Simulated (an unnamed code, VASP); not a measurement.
# TiNi: VASP beside the unnamed code

File POSCAR:

```
TiNi
1.0
    2.9583941579      0.0000000000      0.0000000000
    0.0000000000      2.9583941579      0.0000000000
    0.0000000000      0.0000000000      2.9583941579
Ti Ni
1 1
Direct
    0.5000000000      0.5000000000      0.5000000000
    0.0000000000      0.0000000000      0.0000000000
```

Contents of INCAR.step1:

```
PREC = Accurate
ENCUT = 520
ISMEAR = 0
SIGMA = 0.1
LREAL = False
LASPH = True
NELM = 100
NBANDS = 18
GGA = PE
ALGO = Normal
EDIFF = 1E-4
LWAVE = True
LCHARG = False
```

The input INCAR.step2:

```
PREC = Accurate
ENCUT = 520
EDIFF = 1E-7
ISMEAR = 0
SIGMA = 0.1
LREAL = False
LASPH = True
NELM = 100
ALGO = Normal
ISIF = 2
LWAVE = False
LCHARG = False
METAGGA = R2SCAN
LMIXTAU = True
NBANDS = 18
ISTART = 1
```

The input KPOINTS:

```
Automatic mesh
0
Gamma
  14 14 14
```

Input for the unnamed code:

```yaml
crystal:
  lattice:
    - [2.9583942264, 0.0, 0.0]
    - [0.0, 2.9583942264, 0.0]
    - [0.0, 0.0, 2.9583942264]
  atoms:
    - { symbol: Ti, position: [0.5, 0.5, 0.5] }
    - { symbol: Ni, position: [0.0, 0.0, 0.0] }
basis:
  ecutwfc: 500
kpoints:
  mp_grid: { grid: [14, 14, 14] }
hamiltonian:
  xc: r2scan
scf:
  occupations: { method: gaussian, width: 0.1 }
output:
  forces: true
  stress: true
  eigenvalues: true
```

Alike in both runs: task single point; functional r2SCAN; k mesh 14 × 14 × 14; occupations gaussian, width 0.1 eV; no spin polarisation.

|  | VASP | unnamed code |
| --- | --- | --- |
| version | VASP 6.6.1 | unnamed code |
| potentials or method | VASP PAW PBE potentials, release 64 (Ti_sv, Ni) | scalar-relativistic, plane waves, PAW |
| plane-wave cutoff (eV) | 520 | 500 |
| valence electrons in the cell | 22 | 30 |

|  | VASP | unnamed code | unnamed code less VASP |
| --- | --- | --- | --- |
| gap on the k mesh at the Fermi level (eV) | none | none | - |
| pressure (GPa) | 6.2 | 5.6 | -0.55 |

VASP's potentials were made for PBE, not for r2SCAN. A gap of «none» marks a metal or a gap that the smearing closes. VASP's potentials hold 22 valence electrons a cell and the unnamed code's 30, so a difference there can come from the potentials and not from the codes.

Time and hardware:

|  | VASP | unnamed code |
| --- | --- | --- |
| wall time | not given | 30 s |
| run on | 1 core | 1 thread |
| processor | Intel Xeon 8259CL | Intel Xeon at 2.5 GHz (Skylake/Cascade Lake) |
| launch command | `mpirun -np 1 vasp_std > vasp.out` | `dft run input.yaml --threads 1 --pin off --max-ram 2560MiB --backend cpu --events-out ev --progress --plain --runs-dir out` |

Each time is that of a single run on a shared host, so it is rough. A run may also have computed things that aren't shown. The unnamed code was a development build. These times show the scale of the cost.
